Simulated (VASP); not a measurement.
# TaMo2C3 (P-6m2) in VASP: further runs

Runs on TaMo2C3. Level: PBE. Tasks: single point, relaxation of cell and atoms.

Program: VASP 6.6.1. These are calculated values, not measurements. Logs are shortened: lines on timing, memory, paths and dates and some standing lists are left out, and cuts for length are marked.

**1. The cell of the first run**

It takes space group P-6m2 (No. 187, hexagonal). Conventional cell: a = 3.229 Å, b = 3.229 Å, c = 8.231 Å, α = 90.00°, β = 90.00°, γ = 120.00°. Within 3.6 Å of Ta (site symmetry -6m2) lie 6 Mo at 2.74 Å and 6 Ta at 3.23 Å. Within 2.9 Å of Mo (site symmetry 3m) lie 7 C at 2.11 to 2.82 Å and 3 Ta at 2.74 Å. C (site symmetry -6m2) has 6 C at 1.86 Å within 2.5 Å. C (site symmetry -6m2) has 6 C at 1.86 Å within 2.5 Å. C (site symmetry -6m2) has 6 C at 1.86 Å and 2 Mo at 2.11 Å within 2.5 Å.

The cell was generated, and may not be a known phase.

**2. Single point, PBE**

Contents of INCAR:

```
PREC     = Accurate       # precision mode
ENCUT    = 600            # plane-wave cutoff, eV
EDIFF    = 1E-6           # SCF threshold, eV
ISMEAR   = 0              # smearing method
SIGMA    = 0.2            # smearing width, eV
LREAL    = False          # projectors in reciprocal space
LASPH    = True           # aspherical terms in the spheres
NELM     = 120            # most SCF steps
ALGO     = Normal         # electronic algorithm
ISIF     = 2              # what is computed and relaxed
LWAVE    = False          # write WAVECAR
LCHARG   = False          # write CHGCAR
GGA      = PE             # functional
NBANDS   = 34             # bands
GGA_COMPAT= False
```

Contents of KPOINTS:

```
Automatic mesh
0
Gamma
  5 5 2
```

Contents of POSCAR:

```
TaMo2C3
1.0
    3.2291922813      0.0000000000      0.0000000000
   -1.6145961407      2.7965625493      0.0000000000
    0.0000000000      0.0000000000      8.2309493414
Ta Mo C
1 2 3
Direct
    0.0000000000      0.0000000000      0.0000000000
    0.6666666667      0.3333333333      0.7568734923
    0.6666666667      0.3333333333      0.2431265077
    0.0000000000      0.0000000000      0.5000000000
    0.3333333333      0.6666666667      0.5000000000
    0.6666666667      0.3333333333      0.5000000000
```

Potentials or basis: VASP PAW PBE potentials, release 64 (Ta_pv, Mo_sv, C).

Launch:

```bash
$ cat potpaw_PBE.64/Ta_pv/POTCAR potpaw_PBE.64/Mo_sv/POTCAR potpaw_PBE.64/C/POTCAR > POTCAR
$ mpirun -np 1 vasp_std > vasp.out
```

OUTCAR:

```text
PREC = Accurate
   ENCUT = 600
   EDIFF = 1E-6
   ISMEAR = 0
   LREAL = False
   LASPH = True
   NELM = 120
   ISIF = 2
   GGA = PE

 ion  position               nearest neighbor table
   1  0.000  0.000  0.000-   2 2.74   3 2.74   2 2.74   3 2.74   2 2.74   3 2.74
   2  0.667  0.333  0.757-   6 2.11   1 2.74   1 2.74   1 2.74
   3  0.667  0.333  0.243-   6 2.11   1 2.74   1 2.74   1 2.74
   4  0.000  0.000  0.500-   5 1.86   6 1.86   6 1.86   5 1.86   6 1.86   5 1.86
   5  0.333  0.667  0.500-   6 1.86   6 1.86   4 1.86   4 1.86   4 1.86   6 1.86
   6  0.667  0.333  0.500-   5 1.86   5 1.86   4 1.86   4 1.86   4 1.86   5 1.86   2 2.11   3 2.11

  LATTYP: Found a hexagonal cell.
 ALAT       =     3.2291922813
 C/A-ratio  =     2.5489189322

  Lattice vectors:

 A1 = (   3.2291922813,   0.0000000000,   0.0000000000)
 A2 = (  -1.6145961407,   2.7965625493,   0.0000000000)
 A3 = (   0.0000000000,   0.0000000000,   8.2309493414)

Analysis of symmetry for initial positions (statically):
=====================================================================
 Subroutine PRICEL returns:
 Original cell was already a primitive cell.

 Routine SETGRP: Setting up the symmetry group for a
 hexagonal supercell.

 Subroutine GETGRP returns: Found 12 space group operations
 (whereof 12 operations were pure point group operations)
 out of a pool of 24 trial point group operations.

The static configuration has the point symmetry D_3h.

Analysis of symmetry for dynamics (positions and initial velocities):
=====================================================================
 Subroutine PRICEL returns:
 Original cell was already a primitive cell.

 Routine SETGRP: Setting up the symmetry group for a
 hexagonal supercell.

 Subroutine GETGRP returns: Found 12 space group operations
 (whereof 12 operations were pure point group operations)
 out of a pool of 24 trial point group operations.

The dynamic configuration has the point symmetry D_3h.

 Subroutine INISYM returns: Found 12 space group operations
 (whereof 12 operations are pure point group operations),
 and found     1 'primitive' translations

----------------------------------------------------------------------------------------

                                     Primitive cell

  volume of cell :      74.3307

  direct lattice vectors                    reciprocal lattice vectors
     3.229192281  0.000000000  0.000000000     0.309674963  0.178790923  0.000000000
    -1.614596141  2.796562549  0.000000000     0.000000000  0.357581846  0.000000000
     0.000000000  0.000000000  8.230949341     0.000000000  0.000000000  0.121492669

  length of vectors
     3.229192281  3.229192281  8.230949341     0.357581846  0.357581846  0.121492669

  position of ions in fractional coordinates (direct lattice)
     0.000000000  0.000000000  0.000000000
     0.666666667  0.333333333  0.756873492
     0.666666667  0.333333333  0.243126508
     0.000000000  0.000000000  0.500000000
     0.333333333  0.666666667  0.500000000
     0.666666667  0.333333333  0.500000000

  ion indices of the primitive-cell ions
   primitive index   ion index
                 1           1
                 2           2
                 3           3
                 4           4
                 5           5
                 6           6

----------------------------------------------------------------------------------------

 KPOINTS: Automatic mesh

Automatic generation of k-mesh.
 Grid dimensions read from file:
 generate k-points for:    5    5    2

 Generating k-lattice:

  Cartesian coordinates                     Fractional coordinates (reciprocal lattice)
     0.061934993  0.035758185  0.000000000     0.200000000  0.000000000  0.000000000
     0.000000000  0.071516369  0.000000000     0.000000000  0.200000000  0.000000000
     0.000000000  0.000000000  0.060746334     0.000000000  0.000000000  0.500000000

  Length of vectors
     0.071516369  0.071516369  0.060746334

  Shift w.r.t. Gamma in fractional coordinates (k-lattice)
     0.000000000  0.000000000  0.000000000

 Subroutine IBZKPT returns following result:
 ===========================================

 Found     10 irreducible k-points:

 Following reciprocal coordinates:
            Coordinates               Weight
  0.000000  0.000000  0.000000      1.000000
  0.200000 -0.000000  0.000000      6.000000
  0.400000  0.000000  0.000000      6.000000
  0.200000  0.200000  0.000000      6.000000
  0.400000  0.200000  0.000000      6.000000
  0.000000  0.000000  0.500000      1.000000
  0.200000 -0.000000  0.500000      6.000000
  0.400000  0.000000  0.500000      6.000000
  0.200000  0.200000  0.500000      6.000000
  0.400000  0.200000  0.500000      6.000000
   k-points           NKPTS =     10   k-points in BZ     NKDIM =     10   number of bands    NBANDS=     34
   number of dos      NEDOS =    301   number of ions     NIONS =      6
   total plane-waves  NPLWV =  54880
   dimension x,y,z NGX =    28 NGY =   28 NGZ =   70
   dimension x,y,z NGXF=    56 NGYF=   56 NGZF=  140
   ions per type =               1   2   3
   NGX,Y,Z   is equivalent  to a cutoff of  14.42, 14.42, 14.14 a.u.
   NGXF,Y,Z  is equivalent  to a cutoff of  28.83, 28.83, 28.28 a.u.
 SYSTEM =  unknown system
   PREC   = accura    normal or accurate (medium, high low for compatibility)
   ISTART =      0    job   : 0-new  1-cont  2-samecut
   ICHARG =      2    charge: 1-file 2-atom 10-const
   ISPIN  =      1    spin polarized calculation?
   LNONCOLLINEAR =      F non collinear calculations
   LSORBIT =      F    spin-orbit coupling
   LASPH  =      T    aspherical Exc in radial PAW
   ENCUT  =  600.0 eV  44.10 Ry    6.64 a.u.   6.45  6.45 16.44*2*pi/ulx,y,z
   NELM   =    120;   NELMIN=  2; NELMDL= -5     # of ELM steps
   EDIFF  = 0.1E-05   stopping-criterion for ELM
   LREAL  =      F    real-space projection
   EDIFFG = 0.1E-04   stopping-criterion for IOM
   NSW    =      0    number of steps for IOM
   IBRION =     -1    ionic relax: 0-MD 1-quasi-New 2-CG
   NFREE  =      0    steps in history (QN), initial steepest desc. (CG)
   ISIF   =      2    stress and relaxation
   ISYM   =      2    0-nonsym 1-usesym 2-fastsym
   POTIM  = 0.5000    time-step for ionic-motion
   TEBEG  =    0.0;   TEEND  =   0.0 temperature during run
   PSTRESS=    0.0 pullay stress
   NELECT =      51.0000    total number of electrons
   NUPDOWN=      -1.0000    fix difference up-down
   EMIN   =  10.00;   EMAX   =-10.00  energy-range for DOS
   EFERMI =   0.00;   METHOD = LEGACY
   ISMEAR =     0;   SIGMA  =   0.20  broadening in eV -4-tet -1-fermi 0-gaus
   EFERMI_NEDOS =   21; number of points for ismear=-14 and -15
   IALGO  =     38    algorithm
   IMIX   =      4    mixing-type and parameters
     AMIX     =   0.40;   BMIX     =  1.00
     AMIX_MAG =   1.60;   BMIX_MAG =  1.00
  volume/ion in A,a.u.               =      12.39        83.60
  Fermi-wavevector in a.u.,A,eV,Ry     =   1.443917  2.728607 28.366719  2.084895
  Thomas-Fermi vector in A             =   2.562270
   LORBIT       =      0    0 simple, 1 ext, 2 COOP (PROOUT), +10 PAW based schemes
   GGA     = PE    functional components
   LHFCALC =     F    Hartree Fock is set to
   AEXX    =    0.0000 exact exchange contribution
   IVDW    =     0    specifies the selected vdW correction
   LEPSILON=     F    determine dielectric tensor
   LRPA    =     F    only Hartree local field effects (RPA)
 non-spin polarized calculation
 Gauss-broadening in eV      SIGMA  =   0.20
  energy-cutoff  :      600.00
  volume of cell :       74.33
 maximum number of plane-waves:      2517
 NGX is ok and might be reduce to    28

 number of electron      51.0000001 magnetization

 Free energy of the ion-electron system (eV)
  ---------------------------------------------------
  ext. energy  EPLUGINS =         0.00000000
  ---------------------------------------------------
  free energy    TOTEN  =       -48.26151958 eV

  energy without entropy =      -48.13138725  energy(sigma->0) =      -48.19645342

 E-fermi :   8.9205     XC(G=0): -12.5772

 val. band max:        8.8899928218   @ k =   0.4000   0.2000   0.0000
 cond. band min:       8.9365020927   @ k =   0.2000  -0.0000   0.5000
 fundamental gap:      0.0465092708
 Fermi energy:         8.9205456185

 k-point     1 :       0.0000    0.0000    0.0000
  band No.  band energies     occupation
      1     -52.0342      2.00000
      2     -52.0335      2.00000
      3     -26.3916      2.00000
      4     -26.2362      2.00000
      5     -25.9974      2.00000
      6     -25.9974      2.00000
[... 26 lines left out ...]
     33      11.6299      0.00000
     34      12.1474      0.00000

 k-point     2 :       0.2000   -0.0000    0.0000
  band No.  band energies     occupation
      1     -52.0241      2.00000
      2     -52.0239      2.00000
      3     -26.3470      2.00000
      4     -26.2655      2.00000
      5     -26.0931      2.00000
      6     -26.0881      2.00000
[... 26 lines left out ...]
     33      11.2028      0.00000
     34      12.3483      0.00000

 k-point     3 :       0.4000    0.0000    0.0000
  band No.  band energies     occupation
      1     -52.0083      2.00000
      2     -52.0079      2.00000
      3     -26.3499      2.00000
      4     -26.3316      2.00000
      5     -26.2257      2.00000
      6     -26.1883      2.00000
[... 26 lines left out ...]
     33      12.6588      0.00000
     34      12.9142      0.00000
[... 186 lines left out ...]
 k-point     9 :       0.2000    0.2000    0.5000
  band No.  band energies     occupation
      1     -52.0112      2.00000
      2     -52.0111      2.00000
      3     -26.3182      2.00000
      4     -26.2933      2.00000
      5     -26.1919      2.00000
      6     -26.1868      2.00000
[... 26 lines left out ...]
     33      12.3260      0.00000
     34      13.2490      0.00000

 k-point    10 :       0.4000    0.2000    0.5000
  band No.  band energies     occupation
      1     -52.0034      2.00000
      2     -52.0029      2.00000
      3     -26.3312      2.00000
      4     -26.3203      2.00000
      5     -26.2420      2.00000
      6     -26.1833      2.00000
[... 26 lines left out ...]
     33      12.6363      0.00000
     34      12.8095      0.00000

------------------------ aborting loop because EDIFF is reached ----------------------------------------

  FORCE on cell =-STRESS in cart. coord.  units (eV):
  Direction    XX          YY          ZZ          XY          YZ          ZX
  --------------------------------------------------------------------------------------
  -------------------------------------------------------------------------------------
  Total        0.0180020      0.0180020      0.1394643     -0.0000000      0.0000000      0.0000000
  in kB        0.3880283      0.3880283      3.0061124     -0.0000000      0.0000000      0.0000000
  external PRESSURE =       1.2607230 kB  Pullay stress =       0.0000000 kB

 VOLUME and BASIS-vectors are now :
 -----------------------------------------------------------------------------
  energy-cutoff  :      600.00
  volume of cell :       74.33
      direct lattice vectors                 reciprocal lattice vectors
     3.229192281  0.000000000  0.000000000     0.309674963  0.178790923  0.000000000
    -1.614596141  2.796562549  0.000000000     0.000000000  0.357581846  0.000000000
     0.000000000  0.000000000  8.230949341     0.000000000  0.000000000  0.121492669

 POSITION                                       TOTAL-FORCE (eV/Angst)
 -----------------------------------------------------------------------------------
      0.00000      0.00000      0.00000        -0.000000      0.000000     -0.000000
      1.61460      0.93219      6.22979        -0.000000     -0.000000     -0.035632
      1.61460      0.93219      2.00116         0.000000     -0.000000      0.035632
      0.00000      0.00000      4.11547        -0.000000      0.000000     -0.000000
     -0.00000      1.86438      4.11547        -0.000000      0.000000     -0.000000
      1.61460      0.93219      4.11547         0.000000      0.000000     -0.000000
 -----------------------------------------------------------------------------------
    total drift:                               -0.000001      0.000000      0.000000

  FREE ENERGIE OF THE ION-ELECTRON SYSTEM (eV)
  ---------------------------------------------------
  free  energy   TOTEN  =       -48.2615195827 eV

  energy  without entropy=      -48.1313872535  energy(sigma->0) =      -48.19645342
```

Wall time 39 s (1 thread of Intel Xeon (Emerald Rapids), shared host); peak memory 0.23 GiB.

Results:

- Free energy: -48.2615 eV
- Pressure: 0.1 GPa
- Largest force: 0.036 eV/Å
- Band gap on the k mesh: zero (an odd number of electrons rules out a gap without spin polarisation)

Forces in eV/Å, atoms in the order of the input:
```
Ta   0.000  0.000  0.000
Mo   0.000  0.000 -0.036
Mo   0.000  0.000  0.036
C    0.000  0.000  0.000
C    0.000  0.000  0.000
C    0.000  0.000  0.000
```

Stress tensor (GPa, compression positive):
```
0.04 0.00 0.00
0.00 0.04 0.00
0.00 0.00 0.30
```

Caveat: the k points lie up to 0.45 Å⁻¹ apart, too coarse for converged energies and pressures of a metal; spin-orbit coupling is left out, which moves the levels of the heavy elements; an odd number of electrons without spin polarisation forces a metal; a magnetic or distorted state may lie lower.

**3. Single point, PBE**

This run uses another cell than the first one, of 10.78 Å³/atom.

Contents of INCAR:

```
SYSTEM = TaMo2C3
  ALGO = Normal
  EDIFF = 1E-6
  ENCUT = 600
  GGA = PE
  GGA_COMPAT = .False.
  ISIF = 2
  ISMEAR = 0
  LASPH = .True.
  LCHARG = .False.
  LREAL = .False.
  LWAVE = .False.
  NBANDS = 34
  NELM = 120
  PREC = Accurate
  SIGMA = 0.1
```

Contents of KPOINTS:

```
k-points
0
Gamma
  6 6 2
  0 0 0
```

Contents of POSCAR:

```
TaMo2C3
1.0
    2.9530860352      0.0000000000      0.0000000000
   -1.4765430176      2.5574475260      0.0000000000
    0.0000000000      0.0000000000      8.5673160486
Ta Mo C
1 2 3
Direct
    0.0000000000      0.0000000000      0.0000000000
    0.0000000000      0.0000000000      0.3354787557
    0.0000000000      0.0000000000      0.6645212443
    0.3333333333      0.6666666667      0.1753947338
    0.3333333333      0.6666666667      0.8246052662
    0.3333333333      0.6666666667      0.5000000000
```

Potentials or basis: VASP PAW PBE potentials, release 64 (Ta_pv, Mo_sv, C).

Launch:

```bash
$ cat potpaw_PBE.64/Ta_pv/POTCAR potpaw_PBE.64/Mo_sv/POTCAR potpaw_PBE.64/C/POTCAR > POTCAR
$ mpirun -np 1 vasp_std > vasp.out
```

Run time: 32 s. Hardware: 1 thread of Intel Xeon 8481C, shared host; peak memory 0.21 GiB.

The run converged. Its results:

```yaml
Free_energy: -62.2508 eV
Pressure: 0.3 GPa
Largest_force: 0.024 eV/Å
Band_gap_on_the_k_mesh: zero (an odd number of electrons rules out a gap without spin polarisation)
```

Forces in eV/Å, atoms in the order of the input:
```
Ta   0.000  0.000  0.000
Mo   0.000  0.000  0.005
Mo   0.000  0.000 -0.005
C    0.000  0.000  0.024
C    0.000  0.000 -0.024
C    0.000  0.000  0.000
```

Stress tensor (GPa, compression positive):
```
0.08 0.00 0.00
0.00 0.08 0.00
0.00 0.00 0.64
```

Levels at points of the mesh, in eV from the Fermi level:
| k point | band 23 | band 24 | band 25 | band 26 | band 27 | band 28 |
| --- | --- | --- | --- | --- | --- | --- |
| (0.00, 0.00, 0.00) | -1.70 | 0.38 | 0.38 | 0.45 | 0.45 | 0.77 |
| (0.50, 0.00, 0.00) | -2.60 | 0.01 | 0.35 | 0.53 | 2.56 | 3.19 |
| (0.00, 0.00, 0.50) | -1.58 | 0.06 | 0.06 | 0.80 | 0.97 | 1.44 |
| (0.50, 0.00, 0.50) | -1.19 | -1.15 | -1.04 | 0.99 | 3.00 | 3.03 |

Caveat: the k points lie up to 0.41 Å⁻¹ apart, too coarse for converged energies and pressures of a metal; spin-orbit coupling is left out, which moves the levels of the heavy elements; an odd number of electrons without spin polarisation forces a metal; a magnetic or distorted state may lie lower.

**4. Single point, PBE**

This run uses another cell than the first one, of 14.06 Å³/atom.

Contents of INCAR:

```
SYSTEM = TaMo2C3
PREC = Accurate ; ENCUT = 600
EDIFF = 1E-6 ; ISMEAR = 0
SIGMA = 0.2 ; LREAL = .FALSE.
LASPH = .TRUE. ; NELM = 120
ALGO = Normal ; ISIF = 2
LWAVE = .FALSE. ; LCHARG = .FALSE.
GGA = PE ; NBANDS = 34
GGA_COMPAT = .FALSE.
```

Contents of KPOINTS:

```
regular mesh
0
G
  4 4 3
  0 0 0
```

Contents of POSCAR:

```
TaMo2C3
1.0
    4.1539865512      0.0000000000      0.0000000000
   -2.0769932756      3.5974578803      0.0000000000
    0.0000000000      0.0000000000      5.6434078490
Ta Mo C
1 2 3
Direct
    0.6666666667      0.3333333333      0.0000000000
    0.0000000000      0.0000000000      0.5000000000
    0.0000000000      0.0000000000      0.0000000000
    0.3333333333      0.6666666667      0.0000000000
    0.6666666667      0.3333333333      0.6165706774
    0.6666666667      0.3333333333      0.3834293226
```

Launch:

```bash
$ cat potpaw_PBE.64/Ta_pv/POTCAR potpaw_PBE.64/Mo_sv/POTCAR potpaw_PBE.64/C/POTCAR > POTCAR
$ mpirun -np 1 vasp_std > vasp.out
```

Wall time 35 s (1 thread of Intel Xeon (Emerald Rapids), shared host); peak memory 0.24 GiB.

It converged, with:

| Item | Value |
| --- | --- |
| Free energy | -52.5099 eV |
| Pressure | 0.2 GPa |
| Largest force | 0.107 eV/Å |
| Band gap on the k mesh | zero (an odd number of electrons rules out a gap without spin polarisation) |

Forces on the atoms (eV/Å):
```
Ta   0.000  0.000  0.000
Mo   0.000  0.000  0.000
Mo   0.000  0.000  0.000
C    0.000  0.000  0.000
C    0.000  0.000  0.107
C    0.000  0.000 -0.107
```

Stress tensor (GPa, compression positive):
```
0.14 0.00 0.00
0.00 0.14 0.00
0.00 0.00 0.31
```

Levels at points of the mesh, in eV from the Fermi level:
```
           k point  band 22  band 23  band 24  band 25  band 26  band 27  band 28  band 29
(0.00, 0.00, 0.00)    -2.24    -0.71     0.26     0.26     0.53     0.53     0.97     1.35
(0.50, 0.00, 0.00)    -2.81    -2.35    -0.52     0.26     0.36     0.48     0.58     1.06
```

Caveat: the k points lie up to 0.44 Å⁻¹ apart, too coarse for converged energies and pressures of a metal; spin-orbit coupling is left out, which moves the levels of the heavy elements; an odd number of electrons without spin polarisation forces a metal; a magnetic or distorted state may lie lower.

[end of part 1 of 2]

The gap in the log of VASP goes by the Fermi energy; the results here count the filled bands.